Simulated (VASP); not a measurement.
# Zn in VASP: single point with PBE

Aim: the single point of Zn with PBE.

Program: VASP 6.6.1. These are calculated values, not measurements. Logs are shortened: lines on timing, memory, paths and dates and some standing lists are left out, and cuts for length are marked.

## (1) The cell of the first run

The cell holds a sublattice, 1 atom: a = 5.651 Å, b = 5.651 Å, c = 5.651 Å, α = 61.69°, β = 61.69°, γ = 61.69°.

## (2) Single point, PBE

File INCAR:

```
SYSTEM = Zn
ALGO = Normal ; EDIFF = 1E-6
ENCUT = 400 ; GGA = PE
GGA_COMPAT = .FALSE. ; ISIF = 2
ISMEAR = 0 ; LASPH = .TRUE.
LCHARG = .TRUE. ; LELF = .TRUE.
LREAL = .FALSE. ; LVHAR = .TRUE.
LWAVE = .FALSE. ; NBANDS = 12
NELM = 120 ; PREC = Accurate
SIGMA = 0.1
```

File KPOINTS:

```
k-points
0
G
  6 6 6
  0 0 0
```

File POSCAR:

```
Zn
1.0
    2.8975300198      1.6728897369      4.5544158545
   -2.8975300198      1.6728897369      4.5544158545
    0.0000000000     -3.3457794739      4.5544158545
Zn
1
Direct
    0.5000000000      0.5000000000      0.5000000000
```

Potentials or basis: VASP PAW PBE potentials, release 64 (Zn).

On the command line:

```bash
cat potpaw_PBE.64/Zn/POTCAR > POTCAR
mpirun -np 1 vasp_std > vasp.out
```

OUTCAR:

```text
SYSTEM = Zn
   EDIFF = 1E-6
   ENCUT = 400
   GGA = PE
   ISIF = 2
   ISMEAR = 0
   LASPH = .TRUE.
   LREAL = .FALSE.
   NELM = 120
   PREC = Accurate

 ion  position               nearest neighbor table
   1  0.500  0.500  0.500-

  LATTYP: Found a trigonal (rhomboedric) cell.
 ALAT       =     5.6512780911
 COS(alpha) =     0.4742339656

  Lattice vectors:

 A1 = (   2.8975300198,   1.6728897369,   4.5544158545)
 A2 = (  -2.8975300198,   1.6728897369,   4.5544158545)
 A3 = (   0.0000000000,  -3.3457794739,   4.5544158545)

Analysis of symmetry for initial positions (statically):
=====================================================================
 Subroutine PRICEL returns:
 Original cell was already a primitive cell.

 Routine SETGRP: Setting up the symmetry group for a
 trigonal (rhombohedral) supercell.

 Subroutine GETGRP returns: Found 12 space group operations
 (whereof 12 operations were pure point group operations)
 out of a pool of 12 trial point group operations.

The static configuration has the point symmetry D_3d.

Analysis of symmetry for dynamics (positions and initial velocities):
=====================================================================
 Subroutine PRICEL returns:
 Original cell was already a primitive cell.

 Routine SETGRP: Setting up the symmetry group for a
 trigonal (rhombohedral) supercell.

 Subroutine GETGRP returns: Found 12 space group operations
 (whereof 12 operations were pure point group operations)
 out of a pool of 12 trial point group operations.

The dynamic configuration has the point symmetry D_3d.

 Subroutine INISYM returns: Found 12 space group operations
 (whereof 12 operations are pure point group operations),
 and found     1 'primitive' translations

----------------------------------------------------------------------------------------

                                     Primitive cell

  volume of cell :     132.4583

  direct lattice vectors                    reciprocal lattice vectors
     2.897530020  1.672889737  4.554415855     0.172560766  0.099628005  0.073189042
    -2.897530020  1.672889737  4.554415855    -0.172560766  0.099628005  0.073189042
     0.000000000 -3.345779474  4.554415855     0.000000000 -0.199256010  0.073189042

  length of vectors
     5.651278091  5.651278091  5.651278091     0.212272450  0.212272450  0.212272450

  position of ions in fractional coordinates (direct lattice)
     0.500000000  0.500000000  0.500000000

[... 77 lines left out ...]
   EDIFFG = 0.1E-04   stopping-criterion for IOM
   NSW    =      0    number of steps for IOM
   IBRION =     -1    ionic relax: 0-MD 1-quasi-New 2-CG
   NFREE  =      0    steps in history (QN), initial steepest desc. (CG)
   ISIF   =      2    stress and relaxation
   ISYM   =      2    0-nonsym 1-usesym 2-fastsym
   POTIM  = 0.5000    time-step for ionic-motion
   TEBEG  =    0.0;   TEEND  =   0.0 temperature during run
   PSTRESS=    0.0 pullay stress
   NELECT =      12.0000    total number of electrons
   NUPDOWN=      -1.0000    fix difference up-down
   EMIN   =  10.00;   EMAX   =-10.00  energy-range for DOS
   EFERMI =   0.00;   METHOD = LEGACY
   ISMEAR =     0;   SIGMA  =   0.10  broadening in eV -4-tet -1-fermi 0-gaus
   EFERMI_NEDOS =   21; number of points for ismear=-14 and -15
   IALGO  =     38    algorithm
   IMIX   =      4    mixing-type and parameters
     AMIX     =   0.40;   BMIX     =  1.00
     AMIX_MAG =   1.60;   BMIX_MAG =  1.00
  volume/ion in A,a.u.               =     132.46       893.87
  Fermi-wavevector in a.u.,A,eV,Ry     =   0.735262  1.389444  7.355450  0.540610
  Thomas-Fermi vector in A             =   1.828416
   LORBIT       =      0    0 simple, 1 ext, 2 COOP (PROOUT), +10 PAW based schemes
   GGA     = PE    functional components
   LHFCALC =     F    Hartree Fock is set to
   AEXX    =    0.0000 exact exchange contribution
   IVDW    =     0    specifies the selected vdW correction
   LEPSILON=     F    determine dielectric tensor
   LRPA    =     F    only Hartree local field effects (RPA)
 non-spin polarized calculation
 Gauss-broadening in eV      SIGMA  =   0.10
  energy-cutoff  :      400.00
  volume of cell :      132.46
 maximum number of plane-waves:      2438
 NGX is ok and might be reduce to    40
   NGX = 19   NGY = 19   NGZ = 19

 number of electron      12.0000005 magnetization

 Free energy of the ion-electron system (eV)
  ---------------------------------------------------
  ext. energy  EPLUGINS =         0.00000000
  ---------------------------------------------------
  free energy    TOTEN  =        -0.03114395 eV

  energy without entropy =       -0.03114395  energy(sigma->0) =       -0.03114395

 E-fermi :  -4.5300     XC(G=0):  -3.6093

 val. band max:       -5.0001585785   @ k =  -0.3333   0.5000   0.1667
 cond. band min:      -1.2905164586   @ k =   0.5000   0.0000   0.0000
 fundamental gap:      3.7096421200
 Fermi energy:        -4.5300167093

 k-point     1 :       0.0000    0.0000    0.0000
  band No.  band energies     occupation
      1      -9.2915      2.00000
      2      -9.2915      2.00000
      3      -9.2911      2.00000
      4      -9.2899      2.00000
      5      -9.2899      2.00000
      6      -5.5137      2.00000
      7       0.9550      0.00000
      8       0.9550      0.00000
      9       1.0721      0.00000
     10       1.4722      0.00000
     11       4.4494      0.00000
     12       4.4494      0.00000
[... 331 lines left out ...]
 k-point    24 :      -0.3333    0.5000    0.1667
  band No.  band energies     occupation
      1      -9.2917      2.00000
      2      -9.2912      2.00000
      3      -9.2893      2.00000
      4      -9.2891      2.00000
      5      -9.2880      2.00000
      6      -5.0002      2.00000
      7      -0.8356      0.00000
      8      -0.2746      0.00000
      9      -0.0584      0.00000
     10       2.6985      0.00000
     11       3.5538      0.00000
     12       4.9635      0.00000

 [... further k-points ...]
[... 5 lines left out ...]
  --------------------------------------------------------------------------------------
  -------------------------------------------------------------------------------------
  Total       -0.1022808     -0.1022808     -0.1059537      0.0000000      0.0000000      0.0000000
  in kB       -1.2371589     -1.2371589     -1.2815849      0.0000000      0.0000000      0.0000000
  external PRESSURE =      -1.2519676 kB  Pullay stress =       0.0000000 kB

 VOLUME and BASIS-vectors are now :
 -----------------------------------------------------------------------------
  energy-cutoff  :      400.00
  volume of cell :      132.46
      direct lattice vectors                 reciprocal lattice vectors
     2.897530020  1.672889737  4.554415855     0.172560766  0.099628005  0.073189042
    -2.897530020  1.672889737  4.554415855    -0.172560766  0.099628005  0.073189042
     0.000000000 -3.345779474  4.554415855     0.000000000 -0.199256010  0.073189042

 POSITION                                       TOTAL-FORCE (eV/Angst)
 -----------------------------------------------------------------------------------
      0.00000     -0.00000      6.83162         0.000000      0.000000     -0.000000
 -----------------------------------------------------------------------------------
    total drift:                               -0.000000      0.000000     -0.000000

  FREE ENERGIE OF THE ION-ELECTRON SYSTEM (eV)
  ---------------------------------------------------
  free  energy   TOTEN  =        -0.0311439450 eV

  energy  without entropy=       -0.0311439450  energy(sigma->0) =       -0.03114395
```

OSZICAR:

```text
N       E                     dE             d eps       ncg     rms          rms(c)
DAV:   1     0.388943869017E+02    0.38894E+02   -0.41445E+03   768   0.634E+02
DAV:   2     0.152738033911E+01   -0.37367E+02   -0.36952E+02   864   0.162E+02
DAV:   3    -0.224044445556E-01   -0.15498E+01   -0.15481E+01   904   0.356E+01
DAV:   4    -0.310133895400E-01   -0.86089E-02   -0.86086E-02   884   0.282E+00
DAV:   5    -0.310709810499E-01   -0.57592E-04   -0.57591E-04   896   0.188E-01    0.535E-02
DAV:   6    -0.311145777450E-01   -0.43597E-04   -0.31669E-05   860   0.684E-02    0.272E-02
DAV:   7    -0.311433776287E-01   -0.28800E-04   -0.36634E-05   840   0.453E-02    0.304E-03
DAV:   8    -0.311439450138E-01   -0.56739E-06   -0.17957E-06   924   0.131E-02
   1 F= -.31143945E-01 E0= -.31143945E-01  d E =-.112542E-11
```

stdout:

```text
POSCAR found type information on POSCAR Zn
 POSCAR found :  1 types and       1 ions
 scaLAPACK will be used
 LDA part: xc-table for (Slater+PW92), standard interpolation
 POSCAR, INCAR and KPOINTS ok, starting setup
 FFT: planning ... GRIDC
 FFT: planning ... GRID_SOFT
 FFT: planning ... GRID
 WAVECAR not read
 entering main loop
```

Wall time 22 s (1 thread of Intel Xeon 6975P-C, shared host); peak memory 0.23 GiB.

Results:

| Property | Result |
| --- | --- |
| Free energy | -0.0311 eV |
| Pressure | -0.1 GPa |
| Band gap on the k mesh | 3.71 eV, indirect (least direct gap 3.83 eV) |
